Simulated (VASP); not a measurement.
# AlRu4 in VASP: single point with PBE

Aim: the single point of AlRu4 with PBE.

All numbers are computed with VASP 6.6.1; they aren't measurements. Logs are shortened: lines on timing, memory, paths and dates and some standing lists are left out, and cuts for length are marked.

## 1. The cell of the first run

The typed cell holds 5 atoms: a = 4.755 Å, b = 4.755 Å, c = 4.755 Å, α = 109.47°, β = 109.47°, γ = 109.47°.

The cell was generated, and may not be a known phase.

## 2. Single point, PBE

The input, INCAR:

```
PREC = Accurate
ENCUT = 500
EDIFF = 1E-6
ISMEAR = 0
SIGMA = 0.2
LREAL = False
LASPH = True
NELM = 120
ALGO = Normal
ISIF = 2
LWAVE = False
LCHARG = False
GGA = PE
NBANDS = 38
GGA_COMPAT = False
```

The input, KPOINTS:

```
regular mesh
0
Gamma
  4 4 4
```

The input, POSCAR:

```
AlRu4
1.0
   -2.7451117561      2.7451117561      2.7451117561
    2.7451117561     -2.7451117561      2.7451117561
    2.7451117561      2.7451117561     -2.7451117561
Al Ru
1 4
Direct
    0.0000000000      0.0000000000      0.0000000000
    0.5000302872      0.5000302872      0.5000302872
    0.4999697128      0.0000000000      0.0000000000
    0.0000000000      0.0000000000      0.4999697128
    0.0000000000      0.4999697128      0.0000000000
```

Potentials or basis: VASP PAW PBE potentials, release 64 (Al, Ru_pv).

Launch:

```
cat potpaw_PBE.64/Al/POTCAR potpaw_PBE.64/Ru_pv/POTCAR > POTCAR
mpirun -np 1 vasp_std > vasp.out
```

OUTCAR:

```text
PREC = Accurate
   ENCUT = 500
   EDIFF = 1E-6
   ISMEAR = 0
   LREAL = False
   LASPH = True
   NELM = 120
   ISIF = 2
   GGA = PE

 ion  position               nearest neighbor table
   1  0.000  0.000  0.000-   2 2.38   3 2.38   4 2.38   5 2.38   2 2.38   4 2.38   5 2.38   3 2.38

   2  0.500  0.500  0.500-   1 2.38   1 2.38   5 2.75   3 2.75   5 2.75   3 2.75   4 2.75   4 2.75

   3  0.500  0.000  0.000-   1 2.38   1 2.38   2 2.75   4 2.75   2 2.75   4 2.75   5 2.75   5 2.75

   4  0.000  0.000  0.500-   1 2.38   1 2.38   5 2.75   3 2.75   5 2.75   3 2.75   2 2.75   2 2.75

   5  0.000  0.500  0.000-   1 2.38   1 2.38   4 2.75   2 2.75   2 2.75   4 2.75   3 2.75   3 2.75

  LATTYP: Found a body centered cubic cell.
 ALAT       =     5.4902235122

  Lattice vectors:

 A1 = (  -2.7451117561,   2.7451117561,   2.7451117561)
 A2 = (   2.7451117561,  -2.7451117561,   2.7451117561)
 A3 = (   2.7451117561,   2.7451117561,  -2.7451117561)

Analysis of symmetry for initial positions (statically):
=====================================================================
 Subroutine PRICEL returns:
 Original cell was already a primitive cell.

 Routine SETGRP: Setting up the symmetry group for a
 body centered cubic supercell.

 Subroutine GETGRP returns: Found 24 space group operations
 (whereof 24 operations were pure point group operations)
 out of a pool of 48 trial point group operations.

The static configuration has the point symmetry T_d .

Analysis of symmetry for dynamics (positions and initial velocities):
=====================================================================
 Subroutine PRICEL returns:
 Original cell was already a primitive cell.

 Routine SETGRP: Setting up the symmetry group for a
 body centered cubic supercell.

 Subroutine GETGRP returns: Found 24 space group operations
 (whereof 24 operations were pure point group operations)
 out of a pool of 48 trial point group operations.

The dynamic configuration has the point symmetry T_d .

 Subroutine INISYM returns: Found 24 space group operations
 (whereof 24 operations are pure point group operations),
 and found     1 'primitive' translations

----------------------------------------------------------------------------------------

                                     Primitive cell

  volume of cell :      82.7447

  direct lattice vectors                    reciprocal lattice vectors
    -2.745111756  2.745111756  2.745111756     0.000000000  0.182141947  0.182141947
     2.745111756 -2.745111756  2.745111756     0.182141947  0.000000000  0.182141947
     2.745111756  2.745111756 -2.745111756     0.182141947  0.182141947  0.000000000

  length of vectors
     4.754673034  4.754673034  4.754673034     0.257587612  0.257587612  0.257587612

  position of ions in fractional coordinates (direct lattice)
     0.000000000  0.000000000  0.000000000
     0.500030287  0.500030287  0.500030287
     0.499969713  0.000000000  0.000000000
     0.000000000  0.000000000  0.499969713
     0.000000000  0.499969713  0.000000000

  ion indices of the primitive-cell ions
   primitive index   ion index
                 1           1
                 2           2
                 3           3
                 4           4
                 5           5

----------------------------------------------------------------------------------------

 KPOINTS: regular mesh

Automatic generation of k-mesh.
 Grid dimensions read from file:
 generate k-points for:    4    4    4

 Generating k-lattice:

  Cartesian coordinates                     Fractional coordinates (reciprocal lattice)
     0.000000000  0.045535487  0.045535487     0.250000000  0.000000000  0.000000000
     0.045535487  0.000000000  0.045535487     0.000000000  0.250000000  0.000000000
     0.045535487  0.045535487  0.000000000     0.000000000  0.000000000  0.250000000

  Length of vectors
     0.064396903  0.064396903  0.064396903

  Shift w.r.t. Gamma in fractional coordinates (k-lattice)
     0.000000000  0.000000000  0.000000000

 Subroutine IBZKPT returns following result:
 ===========================================

 Found      8 irreducible k-points:

 Following reciprocal coordinates:
            Coordinates               Weight
  0.000000  0.000000  0.000000      1.000000
  0.250000  0.000000  0.000000     12.000000
  0.500000  0.000000  0.000000      6.000000
  0.250000  0.250000  0.000000     24.000000
  0.250000  0.250000  0.250000      2.000000
 -0.250000  0.250000  0.250000      6.000000
  0.500000  0.500000  0.250000     12.000000
  0.500000  0.500000  0.500000      1.000000
   k-points           NKPTS =      8   k-points in BZ     NKDIM =      8   number of bands    NBANDS=     38
   number of dos      NEDOS =    301   number of ions     NIONS =      5
   total plane-waves  NPLWV =  46656
   dimension x,y,z NGX =    36 NGY =   36 NGZ =   36
   dimension x,y,z NGXF=    72 NGYF=   72 NGZF=   72
   ions per type =               1   4
   NGX,Y,Z   is equivalent  to a cutoff of  12.59, 12.59, 12.59 a.u.
   NGXF,Y,Z  is equivalent  to a cutoff of  25.17, 25.17, 25.17 a.u.
 SYSTEM =  unknown system
   PREC   = accura    normal or accurate (medium, high low for compatibility)
   ISTART =      0    job   : 0-new  1-cont  2-samecut
   ICHARG =      2    charge: 1-file 2-atom 10-const
   ISPIN  =      1    spin polarized calculation?
   LNONCOLLINEAR =      F non collinear calculations
   LSORBIT =      F    spin-orbit coupling
   LASPH  =      T    aspherical Exc in radial PAW
   ENCUT  =  500.0 eV  36.75 Ry    6.06 a.u.   8.67  8.67  8.67*2*pi/ulx,y,z
   NELM   =    120;   NELMIN=  2; NELMDL= -5     # of ELM steps
   EDIFF  = 0.1E-05   stopping-criterion for ELM
   LREAL  =      F    real-space projection
   EDIFFG = 0.1E-04   stopping-criterion for IOM
   NSW    =      0    number of steps for IOM
   IBRION =     -1    ionic relax: 0-MD 1-quasi-New 2-CG
   NFREE  =      0    steps in history (QN), initial steepest desc. (CG)
   ISIF   =      2    stress and relaxation
   ISYM   =      2    0-nonsym 1-usesym 2-fastsym
   POTIM  = 0.5000    time-step for ionic-motion
   TEBEG  =    0.0;   TEEND  =   0.0 temperature during run
   PSTRESS=    0.0 pullay stress
   NELECT =      59.0000    total number of electrons
   NUPDOWN=      -1.0000    fix difference up-down
   EMIN   =  10.00;   EMAX   =-10.00  energy-range for DOS
   EFERMI =   0.00;   METHOD = LEGACY
   ISMEAR =     0;   SIGMA  =   0.20  broadening in eV -4-tet -1-fermi 0-gaus
   EFERMI_NEDOS =   21; number of points for ismear=-14 and -15
   IALGO  =     38    algorithm
   IMIX   =      4    mixing-type and parameters
     AMIX     =   0.40;   BMIX     =  1.00
     AMIX_MAG =   1.60;   BMIX_MAG =  1.00
  volume/ion in A,a.u.               =      16.55       111.68
  Fermi-wavevector in a.u.,A,eV,Ry     =   1.462555  2.763828 29.103766  2.139066
  Thomas-Fermi vector in A             =   2.578754
   LORBIT       =      0    0 simple, 1 ext, 2 COOP (PROOUT), +10 PAW based schemes
   GGA     = PE    functional components
   LHFCALC =     F    Hartree Fock is set to
   AEXX    =    0.0000 exact exchange contribution
   IVDW    =     0    specifies the selected vdW correction
   LEPSILON=     F    determine dielectric tensor
   LRPA    =     F    only Hartree local field effects (RPA)
 non-spin polarized calculation
 Gauss-broadening in eV      SIGMA  =   0.20
  energy-cutoff  :      500.00
  volume of cell :       82.74
 maximum number of plane-waves:      2123
 NGX is ok and might be reduce to    36
   NGX = 17   NGY = 17   NGZ = 17

 number of electron      59.0000015 magnetization

 Free energy of the ion-electron system (eV)
  ---------------------------------------------------
  ext. energy  EPLUGINS =         0.00000000
  ---------------------------------------------------
  free energy    TOTEN  =       -35.21843501 eV

  energy without entropy =      -35.02112795  energy(sigma->0) =      -35.11978148

 E-fermi :   8.7198     XC(G=0): -12.1531

 val. band max:        8.7048879860   @ k =  -0.2500   0.2500   0.2500
 cond. band min:       8.7363519783   @ k =   0.2500   0.2500   0.0000
 fundamental gap:      0.0314639923
 Fermi energy:         8.7197820081

 k-point     1 :       0.0000    0.0000    0.0000
  band No.  band energies     occupation
      1     -33.8701      2.00000
      2     -33.8701      2.00000
      3     -33.8701      2.00000
      4     -33.7818      2.00000
      5     -33.7818      2.00000
      6     -33.7818      2.00000
[... 30 lines left out ...]
     37      13.5203      0.00000
     38      13.5203      0.00000

 k-point     2 :       0.2500    0.0000    0.0000
  band No.  band energies     occupation
      1     -33.8535      2.00000
      2     -33.8508      2.00000
      3     -33.7980      2.00000
      4     -33.7485      2.00000
      5     -33.7450      2.00000
      6     -33.7126      2.00000
[... 30 lines left out ...]
     37      12.4581      0.00000
     38      13.9812      0.00000

 k-point     3 :       0.5000    0.0000    0.0000
  band No.  band energies     occupation
      1     -33.8442      2.00000
      2     -33.8405      2.00000
      3     -33.6529      2.00000
      4     -33.6426      2.00000
      5     -33.6287      2.00000
      6     -33.6217      2.00000
[... 30 lines left out ...]
     37      13.4356      0.00000
     38      14.1278      0.00000

 k-point     4 :       0.2500    0.2500    0.0000
  band No.  band energies     occupation
      1     -33.8362      2.00000
      2     -33.7605      2.00000
      3     -33.7562      2.00000
      4     -33.7382      2.00000
      5     -33.6227      2.00000
      6     -33.5988      2.00000
[... 30 lines left out ...]
     37      14.3415      0.00000
     38      15.2686      0.00000

 k-point     5 :       0.2500    0.2500    0.2500
  band No.  band energies     occupation
      1     -33.6885      2.00000
      2     -33.6736      2.00000
      3     -33.6736      2.00000
      4     -33.6736      2.00000
      5     -33.5746      2.00000
      6     -33.5746      2.00000
[... 30 lines left out ...]
     37      17.2579      0.00000
     38      17.2579      0.00000

 k-point     6 :      -0.2500    0.2500    0.2500
  band No.  band energies     occupation
      1     -33.9080      2.00000
      2     -33.8089      2.00000
      3     -33.8089      2.00000
      4     -33.8087      2.00000
      5     -33.6394      2.00000
      6     -33.5998      2.00000
[... 30 lines left out ...]
     37      12.9093      0.00000
     38      14.6476      0.00000

 k-point     7 :       0.5000    0.5000    0.2500
  band No.  band energies     occupation
      1     -33.9181      2.00000
      2     -33.7956      2.00000
      3     -33.7944      2.00000
      4     -33.7636      2.00000
      5     -33.7274      2.00000
      6     -33.7239      2.00000
[... 30 lines left out ...]
     37      13.9842      0.00000
     38      14.8979      0.00000

 k-point     8 :       0.5000    0.5000    0.5000
  band No.  band energies     occupation
      1     -33.9706      2.00000
      2     -33.8353      2.00000
      3     -33.8353      2.00000
      4     -33.7783      2.00000
      5     -33.7783      2.00000
      6     -33.7783      2.00000
[... 30 lines left out ...]
     37      13.3433      0.00000
     38      13.3433      0.00000

------------------------ aborting loop because EDIFF is reached ----------------------------------------

  FORCE on cell =-STRESS in cart. coord.  units (eV):
  Direction    XX          YY          ZZ          XY          YZ          ZX
  --------------------------------------------------------------------------------------
  -------------------------------------------------------------------------------------
  Total       -0.0226861     -0.0226861     -0.0226861      0.0000000      0.0000000      0.0000000
  in kB       -0.4392684     -0.4392684     -0.4392684      0.0000000      0.0000000      0.0000000
  external PRESSURE =      -0.4392684 kB  Pullay stress =       0.0000000 kB

 VOLUME and BASIS-vectors are now :
 -----------------------------------------------------------------------------
  energy-cutoff  :      500.00
  volume of cell :       82.74
      direct lattice vectors                 reciprocal lattice vectors
    -2.745111756  2.745111756  2.745111756     0.000000000  0.182141947  0.182141947
     2.745111756 -2.745111756  2.745111756     0.182141947  0.000000000  0.182141947
     2.745111756  2.745111756 -2.745111756     0.182141947  0.182141947  0.000000000

 POSITION                                       TOTAL-FORCE (eV/Angst)
 -----------------------------------------------------------------------------------
      0.00000      0.00000      0.00000         0.000000     -0.000000     -0.000000
      1.37264      1.37264      1.37264        -0.001676     -0.001676     -0.001676
     -1.37247      1.37247      1.37247        -0.001676      0.001676      0.001676
      1.37247      1.37247     -1.37247         0.001676      0.001676     -0.001676
      1.37247     -1.37247      1.37247         0.001676     -0.001676      0.001676
 -----------------------------------------------------------------------------------
    total drift:                               -0.000000     -0.000000     -0.000000

  FREE ENERGIE OF THE ION-ELECTRON SYSTEM (eV)
  ---------------------------------------------------
  free  energy   TOTEN  =       -35.2184350095 eV

  energy  without entropy=      -35.0211279548  energy(sigma->0) =      -35.11978148
```

Wall time 20 s (1 thread of Intel Xeon 8481C, shared host); peak memory 0.21 GiB.

What came out:

- Free energy: -35.2184 eV
- Pressure: 0.0 GPa
- Band gap on the k mesh: zero (an odd number of electrons rules out a gap without spin polarisation)

Caveat: the k points lie up to 0.40 Å⁻¹ apart, too coarse for converged energies and pressures of a metal.

The gap in the log of VASP goes by the Fermi energy; the results here count the filled bands.